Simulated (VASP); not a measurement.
Wanted: the native input for a VASP 6.6.1 run.

| Property | Result |
| --- | --- |
| Task | single point |
| Functional | PBE |
| Potentials or basis | VASP PAW PBE potentials, release 64 (V_sv, H) |
| Cutoff | 500 eV |
| k mesh | 7 × 7 × 3 |
| Occupations | fermi-dirac, width 0.1 eV |
| Spin | collinear spin, antiferromagnetic start |
| Starting moments | [1.5, -1.5, 0.0, 0.0] μB |
| Dipole correction | no |
| Further INCAR settings | ALGO = Normal; EDIFF = 1e-06; NBANDS = 26 |

The structure of VH lies in POSCAR:

```
VH
1.0
    2.6372350000      0.0000000000      0.0000000000
    0.0000000000      2.6372350000      0.0000000000
    0.0000000000      0.0000000000      5.2744700000
V H
2 2
Direct
    0.0000000000      0.0000000000      0.0000000000
    0.0000000000      0.0000000000      0.5000000000
    0.5000000000      0.5000000000      0.2500000000
    0.5000000000      0.5000000000      0.7500000000
```

These files were run (other wordings do the same):

INCAR

```
PREC = Accurate
ENCUT = 500
EDIFF = 1E-6
ISMEAR = -1
SIGMA = 0.1
LREAL = False
LASPH = True
NELM = 200
ALGO = Normal
ISIF = 2
LWAVE = False
LCHARG = False
ISPIN = 2
MAGMOM = 1.5 -1.5 0 0
LORBIT = 11
LMAXMIX = 4
GGA = PE
NBANDS = 26
GGA_COMPAT = False
```

KPOINTS

```
regular mesh
0
Gamma
  7 7 3
```

Potentials or basis: VASP PAW PBE potentials, release 64 (V_sv, H).

The run is started by

```console
$ cat potpaw_PBE.64/V_sv/POTCAR potpaw_PBE.64/H/POTCAR > POTCAR
$ mpirun -np 1 vasp_std > vasp.out
```

Results of the run:

```
Pressure                                              : -17.5 GPa
Band gap on the k mesh                                : zero (filled and empty bands overlap)
Net moment                                            : 0.00 μB per cell
Valence electrons inside the program's atomic spheres : V 11.53; H 0.47
```

Caveat: the k points lie up to 0.40 Å⁻¹ apart, too coarse for converged energies and pressures of a metal; the moments typed at the start vanished in this run.

Wall time 29 s on 1 thread of Intel Xeon 8481C (shared host), peak memory 0.16 GiB.
